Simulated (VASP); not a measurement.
# MgSi23O47 (a cell with a defect) in VASP: single point with r2SCAN

Aim: the single point of MgSi23O47 (a cell with a defect) with r2SCAN.

All numbers are computed with VASP 6.6.1; they aren't measurements. Logs are shortened: lines on timing, memory, paths and dates and some standing lists are left out, and cuts for length are marked.

## 1. The cell of the first run

The cell holds a defect, 71 atoms: a = 10.042 Å, b = 10.042 Å, c = 11.019 Å, α = 90.00°, β = 90.00°, γ = 120.00°.

## 2. Single point, r2SCAN

POSCAR reads:

```
MgSi23O47
1.0
   10.0416380600      0.0000000000      0.0000000000
   -5.0208190300      8.6963136500      0.0000000000
    0.0000000000      0.0000000000     11.0185484200
Si O Mg
23 47 1
Direct
   -0.0157526100      0.2181670800      0.1584502700
    0.2604335400      0.2587422700     -0.0058606400
    0.2517769300      0.0595243300      0.3349946200
    0.0002843700      0.2328736500      0.6785162700
    0.2697824600      0.0038451100      0.8308996000
    0.0169070800      0.7894546400      0.1808042000
    0.2547901500      0.7558130700      0.0134046700
    0.2268930100      0.4566125800      0.3235225500
    0.0024058500      0.7418370900      0.6666254500
    0.2414027500      0.7564452400      0.4810145700
    0.2074045800      0.4902095200      0.8379685900
    0.5191396000      0.2719896900      0.1653212500
    0.7445903700      0.2492373000     -0.0034341400
    0.7352327800     -0.0187740600      0.3358793500
    0.5374234900      0.2388473200      0.6613321900
    0.7874100600      0.2562488200      0.4979325500
    0.7226160700     -0.0081193700      0.8299293200
    0.4934727500      0.7153040200      0.1755881000
    0.7566119100      0.7599221800      0.0005731300
    0.7668851000      0.5164671600      0.3433170700
    0.4656262200      0.7397622100      0.6636262400
    0.7374670000      0.7438675400      0.5149027500
    0.7510213500      0.5055287100      0.8331253700
    0.0637192100      0.3613184900      0.2574655000
    0.1155192300      0.1999974500      0.0879583000
    0.2367564300      0.2535536900      0.3689191300
    0.4174351000      0.3104741400      0.0720733800
    0.4114380700      0.1410466600      0.2636336100
    0.0399872400      0.3675898900      0.7823335400
    0.2831078200      0.4083429300      0.9192023200
    0.1478912700      0.2175714900      0.6589530200
    0.2257589600      0.1172471800      0.9043710200
    0.4566583000      0.2526819600      0.5418156500
    0.4220923100      0.0953906300      0.7487024300
    0.1019060400      0.9591740100      0.2495624500
    0.2588441300      0.9164542300      0.4143234500
    0.1388474300      0.7467970000      0.1208115600
    0.2246996600      0.5951239800      0.4072621600
    0.4024170900      0.7652491000      0.0822444400
    0.3783378300      0.5456101900      0.2394217400
    0.1253865300      0.8874089800      0.7458980400
    0.3064039800      0.9074691800      0.9318028300
    0.0868650100      0.6920026200      0.5633092300
    0.1797793200      0.6051364100      0.9259981100
    0.3927259300      0.8105668700      0.5666753700
    0.3273607300      0.5848211500      0.7263330100
    0.6435978800      0.4260152600      0.2357317700
    0.8102560200      0.4064337300      0.4219519900
    0.6057893000      0.1950180600      0.0946166400
    0.7106608600      0.1104962100      0.4035322500
    0.8985185000      0.2728914900      0.0637857200
    0.8630386300      0.0603534100      0.2276936900
    0.6059331700      0.3942687000      0.7478028400
    0.7817067500      0.4128581600      0.9400071300
    0.6817969300      0.2169763400      0.6191206200
    0.6891752100      0.1173786900      0.8940847300
    0.9521713300      0.2837285100      0.5489925300
    0.8537754500      0.0710594800      0.7269072200
    0.5715669900      0.8483613600      0.2790912900
    0.7925408700      0.8972537600      0.4321851600
    0.6207052700      0.6942805700      0.1021518700
    0.6941362600      0.5942014500      0.4312220500
    0.9142626200      0.8003782600      0.0718881800
    0.9217065900      0.6560295800      0.2808850200
    0.5617282700      0.8626876900      0.7688757500
    0.7766953000      0.9141441100      0.9355048900
    0.5780521100      0.6946831100      0.5887361000
    0.7145098500      0.6304071000      0.8966947000
    0.8816199600      0.7845320500      0.6038279500
    0.9081293500      0.5934135700      0.7534878700
    0.2942436000      0.2886272000      0.5397237700
```

INCAR.step1 reads:

```
ALGO = Normal
EDIFF = 1E-5
ENCUT = 680
GGA = PE
GGA_COMPAT = F
ISMEAR = -1
LASPH = T
LCHARG = F
LREAL = Auto
LWAVE = T
NBANDS = 233
NELM = 120
PREC = Accurate
SIGMA = 0.01
```

INCAR.step2 reads:

```
ALGO = Normal
EDIFF = 1E-6
ENCUT = 680
GGA_COMPAT = F
ISIF = 2
ISMEAR = -1
ISTART = 1
LASPH = T
LCHARG = F
LMIXTAU = T
LREAL = Auto
LWAVE = F
METAGGA = R2SCAN
NBANDS = 233
NELM = 120
PREC = Accurate
SIGMA = 0.01
```

KPOINTS reads:

```
k-points
0
Gamma
  1 1 1
```

Potentials or basis: VASP PAW PBE potentials, release 64 (Si, O, Mg_sv).

Launch:

```sh
$ cat potpaw_PBE.64/Si/POTCAR potpaw_PBE.64/O/POTCAR potpaw_PBE.64/Mg_sv/POTCAR > POTCAR
$ cp INCAR.step1 INCAR
$ mpirun -np 1 vasp_gam > vasp.out
$ cp INCAR.step2 INCAR
$ mpirun -np 1 vasp_gam > vasp.out
```

OUTCAR:

```text
EDIFF = 1E-6
   ENCUT = 680
   ISIF = 2
   ISMEAR = -1
   ISTART = 1
   LASPH = T
   LREAL = Auto
   METAGGA = R2SCAN
   NELM = 120
   PREC = Accurate

 ion  position               nearest neighbor table
   1  0.984  0.218  0.158-  51 1.61  25 1.62  52 1.63  24 1.66   8 3.02  14 3.13  13 3.13
   2  0.260  0.259  0.994-  32 1.62  30 1.63  27 1.64  25 1.64  11 3.14
   3  0.252  0.060  0.335-  28 1.60  35 1.63  36 1.71  26 2.06   6 3.07  12 3.09
   4  0.000  0.233  0.679-  31 1.58  58 1.64  29 1.66  57 1.67  11 2.95  16 3.01  17 3.11
   5  0.270  0.004  0.831-  34 1.61  32 1.63  41 1.63  42 1.63   7 3.15
   6  0.017  0.789  0.181-  63 1.62  64 1.63  37 1.63  35 1.66   3 3.07
   7  0.255  0.756  0.013-  42 1.61  39 1.63  44 1.63  37 1.63  11 3.13   5 3.15
   8  0.227  0.457  0.324-  24 1.60  40 1.62  38 1.68  26 2.15   1 3.02  18 3.10
   9  0.002  0.742  0.667-  41 1.62  70 1.62  69 1.63  43 1.64  23 3.06  10 3.10
  10  0.241  0.756  0.481-  43 1.63  45 1.63  36 1.69  38 1.74  21 3.09   9 3.10
  11  0.207  0.490  0.838-  29 1.63  44 1.63  30 1.64  46 1.65   4 2.95   7 3.13   2 3.14
  12  0.519  0.272  0.165-  47 1.62  49 1.62  27 1.63  28 1.63  13 3.03   3 3.09
  13  0.745  0.249  0.997-  56 1.61  54 1.62  51 1.62  49 1.63  12 3.03  17 3.09  23 3.12   1 3.13
[... 7 lines left out ...]
  18  0.493  0.715  0.176-  61 1.61  39 1.61  59 1.63  40 1.66   8 3.10  14 3.11  19 3.12
  19  0.757  0.760  0.001-  68 1.62  66 1.63  63 1.63  61 1.63  18 3.12  23 3.13  17 3.14
  20  0.767  0.516  0.343-  47 1.62  48 1.63  62 1.63  64 1.64  22 3.09
  21  0.466  0.740  0.664-  65 1.62  46 1.63  67 1.63  45 1.64  10 3.09  17 3.15
  22  0.737  0.744  0.515-  69 1.62  62 1.63  60 1.63  67 1.64  20 3.09  14 3.10
  23  0.751  0.506  0.833-  53 1.62  54 1.62  70 1.63  68 1.63   9 3.06  15 3.10  13 3.12  19 3.13

  24  0.064  0.361  0.257-   8 1.60   1 1.66
  25  0.116  0.200  0.088-   1 1.62   2 1.64
  26  0.237  0.254  0.369-  71 1.95   3 2.06   8 2.15
  27  0.417  0.310  0.072-  12 1.63   2 1.64
  28  0.411  0.141  0.264-   3 1.60  12 1.63
  29  0.040  0.368  0.782-  11 1.63   4 1.66
  30  0.283  0.408  0.919-   2 1.63  11 1.64
  31  0.148  0.218  0.659-   4 1.58  71 1.83
  32  0.226  0.117  0.904-   2 1.62   5 1.63
[... 36 lines left out ...]
  69  0.882  0.785  0.604-  22 1.62   9 1.63
  70  0.908  0.593  0.753-   9 1.62  23 1.63
  71  0.294  0.289  0.540-  31 1.83  33 1.84  26 1.95

  LATTYP: Found a hexagonal cell.
 ALAT       =    10.0416380600
 C/A-ratio  =     1.0972859562

  Lattice vectors:

 A1 = (  10.0416380600,   0.0000000000,   0.0000000000)
 A2 = (  -5.0208190300,   8.6963136500,   0.0000000000)
 A3 = (   0.0000000000,   0.0000000000,  11.0185484200)

Analysis of symmetry for initial positions (statically):
=====================================================================
 Subroutine PRICEL returns:
 Original cell was already a primitive cell.

 Routine SETGRP: Setting up the symmetry group for a
 hexagonal supercell.

 Subroutine GETGRP returns: Found  1 space group operations
 (whereof  1 operations were pure point group operations)
 out of a pool of 24 trial point group operations.

The static configuration has the point symmetry C_1 .

Analysis of symmetry for dynamics (positions and initial velocities):
=====================================================================
 Subroutine PRICEL returns:
 Original cell was already a primitive cell.

 Routine SETGRP: Setting up the symmetry group for a
 hexagonal supercell.

 Subroutine GETGRP returns: Found  1 space group operations
 (whereof  1 operations were pure point group operations)
 out of a pool of 24 trial point group operations.

The dynamic configuration has the point symmetry C_1 .

 Subroutine INISYM returns: Found  1 space group operations
 (whereof  1 operations are pure point group operations),
 and found     1 'primitive' translations

----------------------------------------------------------------------------------------

[... 172 lines left out ...]
     0.000000000  0.000000000  0.090756056     0.000000000  0.000000000  1.000000000

  Length of vectors
     0.114991253  0.114991253  0.090756056

  Shift w.r.t. Gamma in fractional coordinates (k-lattice)
     0.000000000  0.000000000  0.000000000

 Subroutine IBZKPT returns following result:
 ===========================================

 Found      1 irreducible k-points:

 Following reciprocal coordinates:
            Coordinates               Weight
  0.000000  0.000000  0.000000      1.000000
   k-points           NKPTS =      1   k-points in BZ     NKDIM =      1   number of bands    NBANDS=    233
   number of dos      NEDOS =    301   number of ions     NIONS =     71
   total plane-waves  NPLWV = 777600
   dimension x,y,z NGX =    90 NGY =   90 NGZ =   96
   dimension x,y,z NGXF=   180 NGYF=  180 NGZF=  192
   ions per type =              23  47   1
   NGX,Y,Z   is equivalent  to a cutoff of  14.90, 14.90, 14.48 a.u.
   NGXF,Y,Z  is equivalent  to a cutoff of  29.80, 29.80, 28.97 a.u.
 SYSTEM =  unknown system
   PREC   = accura    normal or accurate (medium, high low for compatibility)
   ISTART =      1    job   : 0-new  1-cont  2-samecut
   ICHARG =      0    charge: 1-file 2-atom 10-const
   ISPIN  =      1    spin polarized calculation?
   LNONCOLLINEAR =      F non collinear calculations
   LSORBIT =      F    spin-orbit coupling
   LASPH  =      T    aspherical Exc in radial PAW
   ENCUT  =  680.0 eV  49.98 Ry    7.07 a.u.  21.35 21.35 23.43*2*pi/ulx,y,z
   NELM   =    120;   NELMIN=  2; NELMDL=  0     # of ELM steps
   EDIFF  = 0.1E-05   stopping-criterion for ELM
   LREAL  =      T    real-space projection
   EDIFFG = 0.1E-04   stopping-criterion for IOM
   NSW    =      0    number of steps for IOM
   IBRION =     -1    ionic relax: 0-MD 1-quasi-New 2-CG
   NFREE  =      0    steps in history (QN), initial steepest desc. (CG)
   ISIF   =      2    stress and relaxation
   ISYM   =      2    0-nonsym 1-usesym 2-fastsym
   POTIM  = 0.5000    time-step for ionic-motion
   TEBEG  =    0.0;   TEEND  =   0.0 temperature during run
   PSTRESS=    0.0 pullay stress
   NELECT =     384.0000    total number of electrons
   NUPDOWN=      -1.0000    fix difference up-down
   EMIN   =  10.00;   EMAX   =-10.00  energy-range for DOS
   EFERMI =   0.00;   METHOD = LEGACY
   ISMEAR =    -1;   SIGMA  =   0.01  broadening in eV -4-tet -1-fermi 0-gaus
   EFERMI_NEDOS =   21; number of points for ismear=-14 and -15
   IALGO  =     38    algorithm
   IMIX   =      4    mixing-type and parameters
     AMIX     =   0.40;   BMIX     =  1.00
     AMIX_MAG =   1.60;   BMIX_MAG =  1.00
  volume/ion in A,a.u.               =      13.55        91.45
  Fermi-wavevector in a.u.,A,eV,Ry     =   1.205306  2.277697 19.766023  1.452762
  Thomas-Fermi vector in A             =   2.341006
   LORBIT       =      0    0 simple, 1 ext, 2 COOP (PROOUT), +10 PAW based schemes
   METAGGA = R2SCAN    functional components
   LHFCALC =     F    Hartree Fock is set to
   AEXX    =    0.0000 exact exchange contribution
   IVDW    =     0    specifies the selected vdW correction
   LEPSILON=     F    determine dielectric tensor
   LRPA    =     F    only Hartree local field effects (RPA)
 non-spin polarized calculation
  energy-cutoff  :      680.00
  volume of cell :      962.20
 maximum number of plane-waves:     19422
 NGX is ok and might be reduce to    90
   NGX = 43   NGY = 43   NGZ = 47

 number of electron     384.0000015 magnetization

 Free energy of the ion-electron system (eV)
  ---------------------------------------------------
  ext. energy  EPLUGINS =         0.00000000
  ---------------------------------------------------
  free energy    TOTEN  =      -693.58115268 eV

  energy without entropy =     -693.58115268  energy(sigma->0) =     -693.58115268

 E-fermi :   1.1973     XC(G=0):  -9.3446

 val. band max:        0.7871045303   @ k =   0.0000   0.0000   0.0000
 cond. band min:       3.4590236605   @ k =   0.0000   0.0000   0.0000
 fundamental gap:      2.6719191302
 Fermi energy:         1.1973084550

 k-point     1 :       0.0000    0.0000    0.0000
  band No.  band energies     occupation
      1     -74.1419      2.00000
      2     -39.3862      2.00000
      3     -39.2487      2.00000
      4     -39.1869      2.00000
      5     -20.1817      2.00000
      6     -19.8712      2.00000
[... 196 lines left out ...]
    203       9.0226      0.00000
    204       9.3166      0.00000
 [bands above 204 left out]

------------------------ aborting loop because EDIFF is reached ----------------------------------------

  FORCE on cell =-STRESS in cart. coord.  units (eV):
  Direction    XX          YY          ZZ          XY          YZ          ZX
  --------------------------------------------------------------------------------------
  -------------------------------------------------------------------------------------
  Total      -31.8393440    -57.9371079    -32.5425604     11.9405742     -0.4882970     -1.0120898
  in kB      -53.0164386    -96.4724375    -54.1873807     19.8825302     -0.8130748     -1.6852544
  external PRESSURE =     -67.8920856 kB  Pullay stress =       0.0000000 kB

 VOLUME and BASIS-vectors are now :
 -----------------------------------------------------------------------------
  energy-cutoff  :      680.00
  volume of cell :      962.20
      direct lattice vectors                 reciprocal lattice vectors
    10.041638060  0.000000000  0.000000000     0.099585346  0.057495626  0.000000000
    -5.020819030  8.696313650  0.000000000     0.000000000  0.114991253  0.000000000
     0.000000000  0.000000000 11.018548420     0.000000000  0.000000000  0.090756056

 POSITION                                       TOTAL-FORCE (eV/Angst)
 -----------------------------------------------------------------------------------
      8.78808      1.89725      1.74589        -0.016143      0.034563     -0.027740
      1.31608      2.25010     10.95397         0.014400     -0.009428      0.013006
      2.22939      0.51764      3.69115         0.160276     -0.134967     -0.318200
     -1.16636      2.02514      7.47626        -0.004027     -0.059004      0.025384
      2.68975      0.03344      9.15531         0.024817     -0.000753      0.013171
     -3.79393      6.86535      1.99220         0.003722      0.031274     -0.017017
[... 63 lines left out ...]
      6.13968      5.16051      8.30234        -0.296348      0.149038     -0.027446
      1.50554      2.50999      5.94697         0.024166     -0.010236      0.054849
 -----------------------------------------------------------------------------------
    total drift:                               -0.027694      0.012396      0.044504

  FREE ENERGIE OF THE ION-ELECTRON SYSTEM (eV)
  ---------------------------------------------------
  free  energy   TOTEN  =      -693.5811526829 eV

  energy  without entropy=     -693.5811526829  energy(sigma->0) =     -693.58115268
```

Run time: 32 min. Hardware: 1 thread of AMD EPYC 7R13 (Zen 3), shared host; peak memory 1.6 GiB.

Results:

* Free energy: -693.5812 eV
* Pressure: -6.8 GPa
* Largest force: 0.400 eV/Å
* Band gap on the k mesh: 2.67 eV

Forces on the atoms (eV/Å):
```
Si  -0.016  0.035 -0.028
Si   0.014 -0.009  0.013
Si   0.160 -0.135 -0.318
Si  -0.004 -0.059  0.025
Si   0.025 -0.001  0.013
Si   0.004  0.031 -0.017
Si   0.041  0.032  0.029
Si  -0.154  0.085 -0.258
Si   0.014 -0.033  0.025
Si  -0.008 -0.006  0.136
Si  -0.044  0.038  0.042
Si   0.030 -0.046  0.048
Si   0.017 -0.002  0.002
Si  -0.019 -0.011 -0.010
Si   0.047 -0.053  0.028
Si   0.016  0.012 -0.042
Si  -0.093  0.011  0.014
Si   0.034 -0.047 -0.042
Si   0.015  0.004  0.029
Si  -0.022  0.025 -0.013
Si  -0.011  0.022  0.015
Si   0.007 -0.011  0.014
Si   0.019  0.027  0.042
O    0.363 -0.138 -0.065
O   -0.073  0.222 -0.045
O    0.038 -0.004  0.022
O   -0.014 -0.242  0.062
O   -0.296  0.154 -0.067
O    0.362 -0.074 -0.152
O   -0.223 -0.170 -0.029
O   -0.350  0.115 -0.025
O    0.202  0.087  0.062
O    0.118 -0.040  0.344
O   -0.190  0.158 -0.027
O    0.283 -0.142  0.074
O   -0.090 -0.039 -0.028
O   -0.082  0.151 -0.144
O    0.070  0.027 -0.031
O   -0.053 -0.174  0.078
O   -0.242  0.162  0.086
O    0.126 -0.103  0.006
O   -0.191 -0.165 -0.059
O    0.030  0.289  0.063
O    0.257  0.107 -0.006
O   -0.031 -0.317  0.044
O   -0.064  0.144  0.135
O    0.105 -0.169  0.116
O   -0.155 -0.110  0.015
O   -0.020  0.351 -0.105
O    0.297  0.053  0.089
O   -0.090 -0.233  0.068
O   -0.140  0.180  0.118
O    0.300 -0.110  0.000
O   -0.132 -0.191 -0.169
O   -0.160  0.164 -0.209
O    0.270  0.049  0.103
O   -0.188 -0.191  0.219
O   -0.097  0.217  0.148
O    0.257 -0.035 -0.121
O   -0.237 -0.179 -0.047
O   -0.091  0.251 -0.074
O    0.241  0.204 -0.015
O   -0.081 -0.157  0.122
O   -0.174  0.010 -0.096
O    0.191 -0.010 -0.150
O   -0.123 -0.184 -0.111
O   -0.010  0.258  0.001
O    0.229  0.031  0.111
O    0.057 -0.255 -0.086
O   -0.296  0.149 -0.027
Mg   0.024 -0.010  0.055
```

Stress tensor (GPa, compression positive):
```
-5.30  1.99 -0.17
 1.99 -9.65 -0.08
-0.17 -0.08 -5.42
```

Caveat: the k points lie up to 0.72 Å⁻¹ apart; the PAW data sets were made with another functional, which shifts forces and pressure a little.
